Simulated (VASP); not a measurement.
# MnS (P6_3mc) in VASP: notebook

The runs below take MnS through single point, with PBE0, PBE-based screened hybrid with 25 % exact exchange, PBE-based screened hybrid with 45 % exact exchange, PBE-based global hybrid with 40 % exact exchange, PBE-based screened hybrid with 35 % exact exchange.

Program: VASP 6.6.1. These are calculated values, not measurements. Logs are shortened: lines on timing, memory, paths and dates and some standing lists are left out, and cuts for length are marked.

## (1) The cell of the first run

It takes space group P6_3mc (No. 186, hexagonal). The conventional cell has a = 4.000 Å, b = 4.000 Å, c = 6.356 Å, α = 90.00°, β = 90.00°, γ = 120.00°. Mn (site symmetry 3m) has 4 S at 2.36 to 2.45 Å within 3.1 Å. S (site symmetry 3m) has 4 Mn at 2.36 to 2.45 Å within 3.1 Å.

## (2) Single point, PBE0, collinear spin, antiferromagnetic start

POSCAR reads:

```
MnS
1.0
    3.9998416730     -0.0000000001      0.0000000000
   -1.9999208364      3.4639645000      0.0000000000
    0.0000000000      0.0000000000      6.3555563023
Mn S
2 2
Direct
    0.3333333333      0.6666666667      0.0070008098
    0.6666666667      0.3333333333      0.5070001545
    0.3333333333      0.6666666667      0.3779995829
    0.6666666667      0.3333333333      0.8779994528
```

INCAR.step1 reads:

```
  ALGO = Normal
  EDIFF = 1E-5
  ENCUT = 520
  GGA = PE
  ISIF = 2
  ISMEAR = 0
  ISPIN = 2
  KPAR = 2
  LASPH = True
  LCHARG = False
  LMAXMIX = 4
  LORBIT = 11
  LREAL = False
  LWAVE = True
  MAGMOM = 5 -5 0 0
  NBANDS = 31
  NELM = 150
  PREC = Accurate
  SIGMA = 0.05
```

INCAR.step2 reads:

```
  AEXX = 0.25
  ALGO = Normal
  EDIFF = 1E-7
  ENCUT = 520
  GGA = PE
  ISIF = 2
  ISMEAR = 0
  ISPIN = 2
  ISTART = 1
  KPAR = 2
  LASPH = True
  LCHARG = False
  LHFCALC = True
  LMAXMIX = 4
  LORBIT = 11
  LREAL = False
  LWAVE = False
  MAGMOM = 5 -5 0 0
  NBANDS = 31
  NELM = 150
  PREC = Accurate
  PRECFOCK = Normal
  SIGMA = 0.05
```

KPOINTS reads:

```
k-points
0
Gamma
  4 4 2
```

Potentials or basis: VASP PAW PBE potentials, release 64 (Mn_pv, S).

On the command line:

```sh
> cat potpaw_PBE.64/Mn_pv/POTCAR potpaw_PBE.64/S/POTCAR > POTCAR
> cp INCAR.step1 INCAR
> mpirun -np 2 vasp_std > vasp.out
> cp INCAR.step2 INCAR
> mpirun -np 2 vasp_std > vasp.out
```

OUTCAR:

```text
AEXX = 0.25
   EDIFF = 1E-7
   ENCUT = 520
   GGA = PE
   ISIF = 2
   ISMEAR = 0
   ISPIN = 2
   ISTART = 1
   LASPH = True
   LHFCALC = True
   LORBIT = 11
   LREAL = False
   NELM = 150
   PREC = Accurate
   PRECFOCK = Normal

 ion  position               nearest neighbor table
   1  0.333  0.667  0.007-   3 2.36   4 2.45   4 2.45   4 2.45
   2  0.667  0.333  0.507-   4 2.36   3 2.45   3 2.45   3 2.45
   3  0.333  0.667  0.378-   1 2.36   2 2.45   2 2.45   2 2.45
   4  0.667  0.333  0.878-   2 2.36   1 2.45   1 2.45   1 2.45

  LATTYP: Found a hexagonal cell.
 ALAT       =     3.9998416730
 C/A-ratio  =     1.5889519691

  Lattice vectors:

 A1 = (   3.9998416730,  -0.0000000001,   0.0000000000)
 A2 = (  -1.9999208364,   3.4639645000,   0.0000000000)
 A3 = (   0.0000000000,   0.0000000000,   6.3555563023)

Analysis of symmetry for initial positions (statically):
=====================================================================
 Subroutine PRICEL returns:
 Original cell was already a primitive cell.

 Routine SETGRP: Setting up the symmetry group for a
 hexagonal supercell.

 Subroutine GETGRP returns: Found 12 space group operations
 (whereof  6 operations were pure point group operations)
 out of a pool of 24 trial point group operations.

The static configuration has the point symmetry C_3v.
 The point group associated with its full space group is C_6v.

Analysis of symmetry for dynamics (positions and initial velocities):
=====================================================================
 Subroutine PRICEL returns:
 Original cell was already a primitive cell.

 Routine SETGRP: Setting up the symmetry group for a
 hexagonal supercell.

 Subroutine GETGRP returns: Found 12 space group operations
 (whereof  6 operations were pure point group operations)
 out of a pool of 24 trial point group operations.

The dynamic configuration has the point symmetry C_3v.
 The point group associated with its full space group is C_6v.

Analysis of structural, dynamic, and magnetic symmetry:
=====================================================================
 Subroutine PRICEL returns:
 Original cell was already a primitive cell.

 Routine SETGRP: Setting up the symmetry group for a
 hexagonal supercell.

 Subroutine GETGRP returns: Found 12 space group operations
 (whereof  6 operations were pure point group operations)
 out of a pool of 24 trial point group operations.

[... 122 lines left out ...]
   HFSCREENC=   0.0000 screening length for correlation (either q_TF or 0.3 A-1)
   ENCUTFOCK=  -1.0 apply spherical cutoff to Coloumb kernel
   IVDW    =     0    specifies the selected vdW correction
   LEPSILON=     F    determine dielectric tensor
   LRPA    =     F    only Hartree local field effects (RPA)
 spin polarized calculation
 Gauss-broadening in eV      SIGMA  =   0.05
  energy-cutoff  :      520.00
  volume of cell :       88.06
 maximum number of plane-waves:      2388
 NGX is ok and might be reduce to    30

 number of electron      37.9999983 magnetization       0.0000000

 Free energy of the ion-electron system (eV)
  ---------------------------------------------------
  ext. energy  EPLUGINS =         0.00000000
  ---------------------------------------------------
  free energy    TOTEN  =       -44.57346471 eV

  energy without entropy =      -44.57346471  energy(sigma->0) =      -44.57346471

 E-fermi :   3.0235     XC(G=0):  -7.3297

 val. band max:        2.6025949856   @ k =   0.0000   0.0000   0.0000
 cond. band min:       6.6441018063   @ k =   0.0000   0.0000   0.0000
 fundamental gap:      4.0415068206
 Fermi energy:         3.0235313164

 spin component 1

 k-point     1 :       0.0000    0.0000    0.0000
  band No.  band energies     occupation
      1     -51.3599      1.00000
      2     -51.3599      1.00000
      3     -51.3379      1.00000
      4     -44.8160      1.00000
      5     -44.8013      1.00000
      6     -44.8013      1.00000
[... 261 lines left out ...]
     30      12.6550      0.00000
     31      13.3228      0.00000
 Fermi energy:         3.0235313164

 spin component 2

 k-point     1 :       0.0000    0.0000    0.0000
  band No.  band energies     occupation
      1     -51.3599      1.00000
      2     -51.3599      1.00000
      3     -51.3379      1.00000
      4     -44.8160      1.00000
      5     -44.8012      1.00000
      6     -44.8012      1.00000
[... 261 lines left out ...]
     30      12.6550      0.00000
     31      13.3228      0.00000

------------------------ aborting loop because EDIFF is reached ----------------------------------------

  FORCE on cell =-STRESS in cart. coord.  units (eV):
  Direction    XX          YY          ZZ          XY          YZ          ZX
  --------------------------------------------------------------------------------------
  -------------------------------------------------------------------------------------
  Total        0.2260566      0.2260566      1.6555162      0.0000000     -0.0000000      0.0000000
  in kB        4.1129922      4.1129922     30.1213351      0.0000000     -0.0000000      0.0000000
  external PRESSURE =      12.7824399 kB  Pullay stress =       0.0000000 kB

 VOLUME and BASIS-vectors are now :
 -----------------------------------------------------------------------------
  energy-cutoff  :      520.00
  volume of cell :       88.06
      direct lattice vectors                 reciprocal lattice vectors
     3.999841673 -0.000000000  0.000000000     0.250009896  0.144343281  0.000000000
    -1.999920836  3.463964500  0.000000000     0.000000000  0.288686561  0.000000000
     0.000000000  0.000000000  6.355556302     0.000000000  0.000000000  0.157342639

 POSITION                                       TOTAL-FORCE (eV/Angst)
 -----------------------------------------------------------------------------------
     -0.00000      2.30931      0.04449         0.000000     -0.000000     -0.281597
      1.99992      1.15465      3.22227        -0.000000     -0.000000     -0.281597
     -0.00000      2.30931      2.40240        -0.000000     -0.000000      0.281597
      1.99992      1.15465      5.58017         0.000000      0.000000      0.281597
 -----------------------------------------------------------------------------------
    total drift:                               -0.000000      0.000000     -0.000855

  FREE ENERGIE OF THE ION-ELECTRON SYSTEM (eV)
  ---------------------------------------------------
  free  energy   TOTEN  =       -44.5734647124 eV

  energy  without entropy=      -44.5734647124  energy(sigma->0) =      -44.57346471

 total charge

# of ion       s       p       d       tot
------------------------------------------
    1        0.258   6.212   4.884  11.354
    2        0.258   6.212   4.884  11.354
    3        1.302   2.502   0.000   3.804
    4        1.302   2.502   0.000   3.804
--------------------------------------------------
tot          3.121  17.428   9.768  30.317

 magnetization (x)

# of ion       s       p       d       tot
------------------------------------------
    1        0.030   0.044   4.383   4.457
    2       -0.030  -0.044  -4.383  -4.457
    3       -0.004  -0.017   0.000  -0.021
    4        0.004   0.017   0.000   0.021
--------------------------------------------------
tot          0.000   0.000   0.000   0.000
```

OSZICAR.step1:

```text
N       E                     dE             d eps       ncg     rms          rms(c)
DAV:   1     0.368693342016E+03    0.36869E+03   -0.20892E+04  1048   0.127E+03
DAV:   2    -0.435019982573E+01   -0.37304E+03   -0.35584E+03   999   0.362E+02
DAV:   3    -0.303524108762E+02   -0.26002E+02   -0.25656E+02  1181   0.104E+02
DAV:   4    -0.309165277047E+02   -0.56412E+00   -0.56321E+00  1104   0.158E+01
DAV:   5    -0.309274613989E+02   -0.10934E-01   -0.10932E-01  1228   0.240E+00    0.153E+01
DAV:   6    -0.283788154229E+02    0.25486E+01   -0.11419E+01  1088   0.340E+01    0.128E+01
DAV:   7    -0.285586720005E+02   -0.17986E+00   -0.23083E+00  1055   0.137E+01    0.825E+00
DAV:   8    -0.285710837402E+02   -0.12412E-01   -0.11024E-01  1198   0.219E+00    0.449E+00
DAV:   9    -0.285621435551E+02    0.89402E-02   -0.31178E-02  1097   0.150E+00    0.644E-01
DAV:  10    -0.285656031082E+02   -0.34596E-02   -0.77877E-03  1076   0.604E-01    0.219E-01
DAV:  11    -0.285658253266E+02   -0.22222E-03   -0.47040E-04  1134   0.140E-01    0.159E-01
DAV:  12    -0.285660174528E+02   -0.19213E-03   -0.21486E-04  1069   0.876E-02    0.123E-01
DAV:  13    -0.285661031005E+02   -0.85648E-04   -0.83203E-05  1027   0.472E-02    0.575E-02
DAV:  14    -0.285661100837E+02   -0.69833E-05   -0.30653E-05  1073   0.282E-02
   1 F= -.28566110E+02 E0= -.28566110E+02  d E =-.165743E-20  mag=     0.0000
```

It took 29 min on 2 MPI ranks of Intel Xeon Platinum 8259CL at 2.50GHz (Skylake/Cascade Lake), shared host; peak memory 0.27 GiB.

What came out:

* Free energy: -44.5735 eV
* Pressure: 1.3 GPa
* Largest force: 0.282 eV/Å
* Band gap on the k mesh: 4.04 eV
* Net moment: 0.00 μB per cell
* Site moments: Mn +4.46, -4.46; S -0.02, +0.02 μB
* Valence electrons inside the program's atomic spheres: Mn 11.35; S 3.80

Forces on the atoms (eV/Å):
```
Mn   0.000  0.000 -0.282
Mn   0.000  0.000 -0.282
S    0.000  0.000  0.282
S    0.000  0.000  0.282
```

Levels at points of the mesh, in eV from the valence-band top:
Spin up:
| k point | band 16 | band 17 | band 18 | band 19 | band 20 | band 21 | band 22 | band 23 |
| --- | --- | --- | --- | --- | --- | --- | --- | --- |
| (0.00, 0.00, 0.00) | -2.18 | -0.70 | 0.00 | 0.00 | 4.04 | 5.06 | 5.06 | 5.51 |
| (0.50, 0.00, 0.00) | -2.79 | -2.52 | -1.77 | -1.02 | 4.20 | 4.86 | 5.33 | 5.39 |
| (0.00, 0.00, 0.50) | -2.11 | -1.26 | -0.02 | -0.02 | 5.18 | 5.18 | 5.28 | 5.68 |
| (0.50, 0.00, 0.50) | -2.39 | -2.31 | -1.15 | -1.00 | 4.25 | 4.75 | 5.13 | 5.48 |
Spin down:
```tsv
k point	band 15	band 16	band 17	band 18	band 19	band 20	band 21	band 22	band 23	band 24
(0.00, 0.00, 0.00)	-2.18	-2.18	-0.70	0.00	0.00	4.04	5.06	5.06	5.51	6.71
(0.50, 0.00, 0.00)	-3.02	-2.79	-2.52	-1.77	-1.02	4.20	4.87	5.33	5.39	5.81
(0.00, 0.00, 0.50)	-2.11	-2.11	-1.26	-0.02	-0.02	5.18	5.18	5.28	5.68	6.37
(0.50, 0.00, 0.50)	-3.15	-2.39	-2.31	-1.15	-1.00	4.25	4.75	5.13	5.48	5.69
```

Caveat: the k points lie up to 0.49 Å⁻¹ apart; the antiferromagnetic order is the one typed at the start, and another may lie lower; the PAW data sets were made with another functional, which shifts forces and pressure a little. A k mesh can miss the band edges.

[end of part 1 of 2]
